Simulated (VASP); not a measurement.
# Sc2Si3 (P-3m1) in VASP: a series of runs, part 2 of 2

VASP 6.6.1. The steps go on from the part before.

### Step 4. Relaxation of cell and atoms, PBE

File INCAR:

```
ALGO     = Normal         # electronic algorithm
EDIFF    = 1E-7           # SCF threshold, eV
EDIFFG   = -0.04          # ionic threshold
ENCUT    = 600            # plane-wave cutoff, eV
GGA      = PE             # functional
IBRION   = 2              # ionic algorithm
ISIF     = 3              # what is computed and relaxed
ISMEAR   = 0              # smearing method
LASPH    = True           # aspherical terms in the spheres
LCHARG   = False          # write CHGCAR
LREAL    = False          # projectors in reciprocal space
LWAVE    = False          # write WAVECAR
NELM     = 100            # most SCF steps
NSW      = 90             # ionic steps
PREC     = Accurate       # precision mode
SIGMA    = 0.1            # smearing width, eV
```

File KPOINTS:

```
k-points
0
Gamma
  6 6 4
```

File POSCAR:

```
Sc2Si3
1.0
    3.9244293496      0.0000000000      0.0000000000
   -1.9622146748      3.3986555121      0.0000000000
    0.0000000000      0.0000000000      6.1057745973
Sc Si
2 3
Direct
    0.3333333333      0.6666666667      0.2450000000
    0.6666666667      0.3333333333      0.7550000000
    0.0000000000      0.0000000000      0.0000000000
    0.3333333333      0.6666666667      0.6450000000
    0.6666666667      0.3333333333      0.3550000000
```

Command:

```
$ cat potpaw_PBE.64/Sc_sv/POTCAR potpaw_PBE.64/Si/POTCAR > POTCAR
$ mpirun -np 1 vasp_std > vasp.out
```

It took 14 min on 1 thread of AMD EPYC 9R45 (Zen 5), shared host; peak memory 0.22 GiB.

Results (log left out):

```
Free energy                           : -31.2817 eV
Relaxed volume                        : 19.31 Å³/atom
Relaxed cell                          : a = 3.712 Å, b = 3.712 Å, c = 8.091 Å, α = 90.00°, β = 90.00°, γ = 120.00°
Space group after relaxing (to 0.1 Å) : P-3m1 (No. 164)
Energy gained by relaxing             : 932.7 meV/atom
Ionic steps                           : 38
Pressure after relaxing               : -0.1 GPa
Largest force after relaxing          : 0.030 eV/Å
Band gap on the k mesh                : zero (bands 17 and 18 overlap by 1.12 eV)
```

Forces in eV/Å, atoms in the order of the input:
```
Sc   0.000  0.000 -0.004
Sc   0.000  0.000  0.004
Si   0.000  0.000  0.000
Si   0.000  0.000 -0.030
Si   0.000  0.000  0.030
```

Step by step:
| step | energy change (eV) | largest force (eV/Å) | pressure (GPa) | volume (Å³) |
| --- | --- | --- | --- | --- |
| 1 | 0.0000 | 3.8192 | 27.17 | 81.44 |
| 2 | -1.9653 | 0.7685 | -8.08 | 118.34 |
| 3 | -2.2713 | 1.3967 | -2.17 | 105.81 |
| 4 | -2.4789 | 1.1004 | -1.29 | 103.20 |
| 5 | -2.7417 | 0.8524 | 3.03 | 95.61 |
| 6 | -2.8982 | 0.9572 | 0.05 | 99.16 |
| 7 | -2.9498 | 0.8542 | -2.28 | 102.48 |
| 8 | -3.0308 | 0.3369 | -1.21 | 101.02 |
| 9 | -3.0308 | 0.3374 | -1.20 | 101.01 |
| 10 | -3.0611 | 0.3120 | 0.54 | 98.78 |
| 11 | -3.0685 | 0.3292 | 2.02 | 97.07 |
| 12 | -3.0862 | 0.3882 | 2.22 | 96.94 |
| 13 | -3.1540 | 0.5492 | 2.80 | 96.52 |
| 14 | -3.3418 | 0.7014 | 3.76 | 95.57 |
| 15 | -3.7307 | 1.0068 | 5.59 | 93.24 |
| 16 | -3.0900 | 4.3747 | 14.68 | 87.08 |
| 17 | -3.7047 | 2.1775 | 7.36 | 91.59 |
| 18 | -3.7143 | 2.0400 | 7.09 | 91.84 |
| 19 | -3.7216 | 2.0771 | 7.06 | 91.85 |
| 20 | -3.7404 | 2.1870 | 6.96 | 91.87 |
| 21 | -3.7658 | 2.3897 | 6.84 | 91.88 |
| 22 | -3.7742 | 2.7576 | 6.78 | 91.82 |
| 23 | -3.8213 | 2.6774 | 6.32 | 92.12 |
| 24 | -3.9523 | 2.4418 | 4.97 | 93.01 |
| 25 | -4.1693 | 1.9903 | 2.49 | 94.77 |
| 26 | -4.4337 | 1.2154 | -1.64 | 98.24 |
| 27 | -4.3687 | 0.4096 | -7.08 | 104.95 |
| 28 | -4.5019 | 0.7472 | -4.14 | 100.86 |
| 29 | -4.5556 | 0.6351 | -3.36 | 99.74 |
| 30 | -4.6372 | 0.2877 | -0.66 | 96.52 |
| 31 | -4.6389 | 0.2213 | -0.10 | 95.95 |
| 32 | -4.6389 | 0.2331 | -0.20 | 96.05 |
| 33 | -4.6424 | 0.2227 | -0.12 | 95.98 |
| 34 | -4.6507 | 0.1977 | 0.13 | 95.80 |
| 35 | -4.6575 | 0.1597 | 0.70 | 95.40 |
| 36 | -4.6617 | 0.0939 | 0.07 | 96.16 |
| 37 | -4.6624 | 0.0895 | -0.33 | 96.67 |
| 38 | -4.6635 | 0.0298 | -0.11 | 96.54 |

Final structure:
```xyz
5
Lattice="3.7118 0.0000 0.0000 -1.8559 3.2145 0.0000 0.0000 0.0000 8.0908" Properties=species:S:1:pos:R:3 pbc="T T T"
Sc    0.0000    2.1430    1.6514
Sc    1.8559    1.0715    6.4395
Si    3.7118    0.0000    0.0000
Si    0.0000    2.1430    4.5716
Si    1.8559    1.0715    3.5192
```

Levels at points of the mesh, in eV from the Fermi level:
| k point | band 15 | band 16 | band 17 | band 18 | band 19 | band 20 |
| --- | --- | --- | --- | --- | --- | --- |
| (0.00, 0.00, 0.00) | -0.80 | 0.05 | 0.05 | 1.55 | 1.55 | 1.57 |
| (0.50, 0.00, 0.00) | -2.25 | -1.49 | -0.43 | 0.04 | 1.53 | 1.82 |
| (0.00, 0.00, 0.50) | 0.25 | 0.76 | 0.76 | 1.02 | 1.02 | 1.73 |
| (0.50, 0.00, 0.50) | -2.21 | -1.31 | -0.52 | -0.24 | 0.69 | 2.76 |

Caveat: the volume moved by over 15 % at a fixed basis, so the end points are rough.

### Step 5. Single point, PBE

This run uses another cell than the first one, of 19.39 Å³/atom.

File INCAR:

```
ALGO = Normal ; EDIFF = 1E-6
ENCUT = 520 ; GGA = PE
ISIF = 2 ; ISMEAR = 0
LASPH = True ; LCHARG = False
LREAL = False ; LWAVE = False
NBANDS = 25 ; NELM = 60
PREC = Accurate ; SIGMA = 0.1
```

File KPOINTS:

```
k-points
0
Gamma
  12 12 6
```

File POSCAR:

```
Sc2Si3
1.0
    3.7459253581      0.0000000000      0.0000000000
   -1.8729626791      3.2440665208      0.0000000000
    0.0000000000      0.0000000000      7.9764279376
Sc Si
2 3
Direct
    0.3333333333      0.6666666667      0.1993136258
    0.6666666667      0.3333333333      0.8006863742
    0.0000000000      0.0000000000      0.0000000000
    0.3333333333      0.6666666667      0.5652833115
    0.6666666667      0.3333333333      0.4347166885
```

Command:

```
$ cat potpaw_PBE.64/Sc_sv/POTCAR potpaw_PBE.64/Si/POTCAR > POTCAR
$ mpirun -np 1 vasp_std > vasp.out
```

It took 2 min on 1 thread of AMD EPYC 9R45 (Zen 5), shared host; peak memory 0.31 GiB.

Results (log left out):

* Free energy: -31.3057 eV
* Pressure: 0.0 GPa
* Largest force: 0.012 eV/Å
* Band gap on the k mesh: zero (bands 17 and 18 overlap by 0.96 eV)

Forces in eV/Å, atoms in the order of the input:
```
Sc   0.000  0.000  0.005
Sc   0.000  0.000 -0.005
Si   0.000  0.000  0.000
Si   0.000  0.000 -0.012
Si   0.000  0.000  0.012
```

Levels at points of the mesh, in eV from the Fermi level:
| k point | band 13 | band 14 | band 15 | band 16 | band 17 | band 18 | band 19 | band 20 | band 21 | band 22 |
| --- | --- | --- | --- | --- | --- | --- | --- | --- | --- | --- |
| (0.00, 0.00, 0.00) | -1.00 | -0.91 | -0.91 | -0.06 | -0.06 | 1.52 | 1.53 | 1.53 | 2.13 | 2.13 |
| (0.50, 0.00, 0.00) | -3.09 | -2.41 | -2.25 | -1.37 | -0.44 | -0.02 | 1.57 | 1.88 | 2.12 | 3.01 |
| (0.00, 0.00, 0.50) | -1.06 | -1.06 | 0.30 | 0.63 | 0.63 | 1.02 | 1.02 | 1.70 | 1.70 | 2.26 |
| (0.50, 0.00, 0.50) | -2.38 | -2.19 | -2.16 | -1.29 | -0.46 | -0.28 | 0.76 | 2.72 | 2.85 | 3.02 |

### Step 6. Overview

| task | cell | k mesh | cutoff (eV) | gap on the mesh (eV) | pressure (GPa) | largest force (eV/Å) |
| --- | --- | --- | --- | --- | --- | --- |
| single point | a = 3.924, b = 3.924, c = 6.106 Å, angles 90.0, 90.0, 120.0°, 5 atoms, atomic positions A | 6 × 6 × 4 | 520 | none | 27.1 | 3.82 |
| single point | a = 3.705, b = 3.705, c = 8.097 Å, angles 90.0, 90.0, 120.0°, 5 atoms, atomic positions B | 6 × 6 × 4 | 520 | none | 0.1 | 0.03 |
| relaxation of cell and atoms | relaxed from a = 3.924, b = 3.924, c = 6.106 Å, angles 90.0, 90.0, 120.0°, 5 atoms, atomic positions A | 6 × 6 × 4 | 600 | none | -0.1 | 0.03 |
| single point | a = 3.746, b = 3.746, c = 7.976 Å, angles 90.0, 90.0, 120.0°, 5 atoms, atomic positions C | 12 × 12 × 6 | 520 | none | 0.0 | 0.01 |

Alike in all rows: level PBE; potentials or basis VASP PAW PBE potentials, release 64 (Sc_sv, Si); no spin polarisation; smearing gaussian 0.1 eV.

Caveats: the stress differs along the axes, from 17 to 32 GPa (at least some runs); forces of over 1 eV/Å act on the atoms, so gaps and moduli don't describe the material at rest (at least some runs); the volume moved by over 15 % at a fixed basis, so the end points are rough (at least some runs).

Absolute energies hang on the potentials; compare differences alone.
